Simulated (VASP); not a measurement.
# FePb (P4/mmm) in VASP: single point with PBE

Aim: the single point of FePb with PBE.

All numbers are computed with VASP 6.6.1; they aren't measurements. Logs are shortened: lines on timing, memory, paths and dates and some standing lists are left out, and cuts for length are marked.

## Step 1: The cell of the first run

Symmetry: P4/mmm, No. 123, tetragonal system. The conventional cell has a = 3.200 Å, b = 3.200 Å, c = 4.100 Å, α = 90.00°, β = 90.00°, γ = 90.00°. Within 4.2 Å of Fe (site symmetry 4/mmm) lie 8 Pb at 3.05 Å and 6 Fe at 3.20 to 4.10 Å. Within 4.2 Å of Pb (site symmetry 4/mmm) lie 8 Fe at 3.05 Å and 6 Pb at 3.20 to 4.10 Å.

## Step 2: Single point, PBE, non-collinear spin, typed start, spin-orbit coupling

File INCAR:

```
SYSTEM = FePb
PREC     = Accurate       ! precision mode
ENCUT    = 520            ! plane-wave cutoff, eV
EDIFF    = 1E-7           ! SCF threshold, eV
ISMEAR   = -1             ! smearing method
SIGMA    = 0.1            ! smearing width, eV
LREAL    = .FALSE.        ! projectors in reciprocal space
LASPH    = .TRUE.         ! aspherical terms in the spheres
NELM     = 150            ! most SCF steps
ALGO     = Normal         ! electronic algorithm
ISIF     = 2              ! what is computed and relaxed
LWAVE    = .FALSE.        ! write WAVECAR
LCHARG   = .FALSE.        ! write CHGCAR
MAGMOM   = 0 0 3 0 0 0    ! initial moments
LORBIT   = 11             ! projections on sites
LSORBIT  = .TRUE.         ! spin-orbit coupling
GGA_COMPAT= .FALSE.      
LORBMOM  = .TRUE.       
LMAXMIX  = 4              ! l up to which the mixer works
GGA      = PE             ! functional
NBANDS   = 34             ! bands
```

File KPOINTS:

```
Automatic mesh
0
G
  8 8 6
  0 0 0
```

File POSCAR:

```
FePb
1.0
    3.2000000000      0.0000000000      0.0000000000
    0.0000000000      3.2000000000      0.0000000000
    0.0000000000      0.0000000000      4.1000000000
Fe Pb
1 1
Direct
    0.0000000000      0.0000000000      0.0000000000
    0.5000000000      0.5000000000      0.5000000000
```

Potentials or basis: VASP PAW PBE potentials, release 64 (Fe, Pb_d).

Started as:

```bash
$ cat potpaw_PBE.64/Fe/POTCAR potpaw_PBE.64/Pb_d/POTCAR > POTCAR
$ mpirun -np 1 vasp_ncl > vasp.out
```

OUTCAR:

```text
SYSTEM = FePb
   PREC = Accurate
   ENCUT = 520
   EDIFF = 1E-7
   ISMEAR = -1
   LREAL = .FALSE.
   LASPH = .TRUE.
   NELM = 150
   ISIF = 2
   LORBIT = 11
   LSORBIT = .TRUE.
   GGA = PE

 ion  position               nearest neighbor table
   1  0.000  0.000  0.000-   2 3.05   2 3.05   2 3.05   2 3.05   2 3.05   2 3.05   2 3.05   2 3.05

   2  0.500  0.500  0.500-   1 3.05   1 3.05   1 3.05   1 3.05   1 3.05   1 3.05   1 3.05   1 3.05

  LATTYP: Found a simple tetragonal cell.
 ALAT       =     3.2000000000
 C/A-ratio  =     1.2812500000

  Lattice vectors:

 A1 = (   3.2000000000,   0.0000000000,   0.0000000000)
 A2 = (   0.0000000000,   3.2000000000,   0.0000000000)
 A3 = (   0.0000000000,   0.0000000000,   4.1000000000)

Analysis of symmetry for initial positions (statically):
=====================================================================
 Subroutine PRICEL returns:
 Original cell was already a primitive cell.

 Routine SETGRP: Setting up the symmetry group for a
 simple tetragonal supercell.

 Subroutine GETGRP returns: Found 16 space group operations
 (whereof 16 operations were pure point group operations)
 out of a pool of 16 trial point group operations.

The static configuration has the point symmetry D_4h.

Analysis of symmetry for dynamics (positions and initial velocities):
=====================================================================
 Subroutine PRICEL returns:
 Original cell was already a primitive cell.

 Routine SETGRP: Setting up the symmetry group for a
 simple tetragonal supercell.

 Subroutine GETGRP returns: Found 16 space group operations
 (whereof 16 operations were pure point group operations)
 out of a pool of 16 trial point group operations.

The dynamic configuration has the point symmetry D_4h.

Analysis of structural, dynamic, and magnetic symmetry:
=====================================================================
 Subroutine PRICEL returns:
 Original cell was already a primitive cell.

 Routine SETGRP: Setting up the symmetry group for a
 simple tetragonal supercell.

 Subroutine GETGRP returns: Found  8 space group operations
 (whereof  8 operations were pure point group operations)
 out of a pool of 16 trial point group operations.

The overall configuration has the point symmetry C_4h.

 Subroutine INISYM returns: Found  8 space group operations
 (whereof  8 operations are pure point group operations),
 and found     1 'primitive' translations
[... 1064 lines left out ...]
      1.60000      1.60000      2.05000         0.000000      0.000000      0.000000
 -----------------------------------------------------------------------------------
    total drift:                                0.000000     -0.000000     -0.000000

  FREE ENERGIE OF THE ION-ELECTRON SYSTEM (eV)
  ---------------------------------------------------
  free  energy   TOTEN  =       -10.8958062492 eV

  energy  without entropy=      -10.7987801473  energy(sigma->0) =      -10.84729320

 orbital moment (x)

 # of ion     p       d       tot
 ----------------------------------------
  1         0.000   0.000   0.000
  2        -0.000   0.000  -0.000
 ----------------------------------------
           -0.000   0.000   0.000

 orbital moment (y)

 # of ion     p       d       tot
 ----------------------------------------
  1         0.000   0.000   0.000
  2         0.000   0.000   0.000
 ----------------------------------------
            0.000   0.000   0.000

 orbital moment (z)

 # of ion     p       d       tot
 ----------------------------------------
  1        -0.001   0.167   0.167
  2         0.001   0.001   0.001
 ----------------------------------------
            0.000   0.168   0.168

 Spin-Orbit-Coupling matrix elements

 Ion:    1  E_soc:     -0.0145248
 l=   1
     0.0000000    -0.0002817    -0.0002729
    -0.0002817     0.0000000    -0.0002817
    -0.0002729    -0.0002817     0.0000000
 l=   2
     0.0000000    -0.0003676     0.0000000    -0.0003676    -0.0020906
    -0.0003676     0.0000000    -0.0012338    -0.0004871    -0.0003228
     0.0000000    -0.0012338     0.0000000    -0.0012338     0.0000000
    -0.0003676    -0.0004871    -0.0012338     0.0000000    -0.0003228
    -0.0020906    -0.0003228     0.0000000    -0.0003228     0.0000000
 l=   3
     0.0000000     0.0000000     0.0000000     0.0000000     0.0000000     0.0000000     0.0000000
     0.0000000     0.0000000     0.0000000     0.0000000     0.0000000     0.0000000     0.0000000
     0.0000000     0.0000000     0.0000000     0.0000000     0.0000000     0.0000000     0.0000000
     0.0000000     0.0000000     0.0000000     0.0000000     0.0000000     0.0000000     0.0000000
     0.0000000     0.0000000     0.0000000     0.0000000     0.0000000     0.0000000     0.0000000
     0.0000000     0.0000000     0.0000000     0.0000000     0.0000000     0.0000000     0.0000000
     0.0000000     0.0000000     0.0000000     0.0000000     0.0000000     0.0000000     0.0000000

 Ion:    2  E_soc:     -1.0445509
 l=   1
     0.0000000    -0.1063799    -0.1048029
    -0.1063799     0.0000000    -0.1063799
    -0.1048029    -0.1063799     0.0000000
 l=   2
     0.0000000    -0.0138504     0.0000000    -0.0138504    -0.0540032
    -0.0138504     0.0000000    -0.0410667    -0.0137178    -0.0135788
     0.0000000    -0.0410667     0.0000000    -0.0410667     0.0000000
    -0.0138504    -0.0137178    -0.0410667     0.0000000    -0.0135788
    -0.0540032    -0.0135788     0.0000000    -0.0135788     0.0000000
 l=   3
     0.0000000     0.0000000     0.0000000     0.0000000     0.0000000     0.0000000     0.0000000
     0.0000000     0.0000000     0.0000000     0.0000000     0.0000000     0.0000000     0.0000000
     0.0000000     0.0000000     0.0000000     0.0000000     0.0000000     0.0000000     0.0000000
     0.0000000     0.0000000     0.0000000     0.0000000     0.0000000     0.0000000     0.0000000
     0.0000000     0.0000000     0.0000000     0.0000000     0.0000000     0.0000000     0.0000000
     0.0000000     0.0000000     0.0000000     0.0000000     0.0000000     0.0000000     0.0000000
     0.0000000     0.0000000     0.0000000     0.0000000     0.0000000     0.0000000     0.0000000

 total charge

# of ion       s       p       d       tot
------------------------------------------
    1        0.324   0.225   6.179   6.727
    2        1.315   0.924   9.827  12.066
--------------------------------------------------
tot          1.639   1.149  16.006  18.793

 magnetization (x)

# of ion       s       p       d       tot
------------------------------------------
    1       -0.000   0.000   0.000   0.000
    2       -0.000   0.000   0.000   0.000
--------------------------------------------------
tot         -0.000   0.000   0.000   0.000

 magnetization (y)

# of ion       s       p       d       tot
------------------------------------------
    1        0.000  -0.000   0.000  -0.000
    2        0.000  -0.000  -0.000  -0.000
--------------------------------------------------
tot          0.000  -0.000  -0.000  -0.000

 magnetization (z)

# of ion       s       p       d       tot
------------------------------------------
    1        0.033   0.011   2.809   2.854
    2        0.033  -0.060  -0.000  -0.027
--------------------------------------------------
tot          0.066  -0.048   2.809   2.827
```

stdout:

```text
POSCAR found type information on POSCAR FePb
 POSCAR found :  2 types and       2 ions
 scaLAPACK will be used
 LDA part: xc-table for (Slater+PW92), standard interpolation
 POSCAR, INCAR and KPOINTS ok, starting setup
 FFT: planning ... GRIDC
 FFT: planning ... GRID_SOFT
 FFT: planning ... GRID
 WAVECAR not read
 entering main loop
```

Wall time 14 min (1 thread of Intel Xeon 8481C, shared host); peak memory 0.33 GiB.

Results:

```
Free energy                                           : -10.8958 eV
Pressure                                              : -2.5 GPa
Net moment                                            : 2.82 μB per cell
Valence electrons inside the program's atomic spheres : Fe 6.73; Pb 12.07
```

Stress tensor (GPa, compression positive):
```
-1.58  0.00  0.00
 0.00 -1.58  0.00
 0.00  0.00 -4.29
```

Moments on the atoms (μB; x, y, z):
```
Fe   0.00  0.00  2.85
Pb   0.00  0.00 -0.03
```
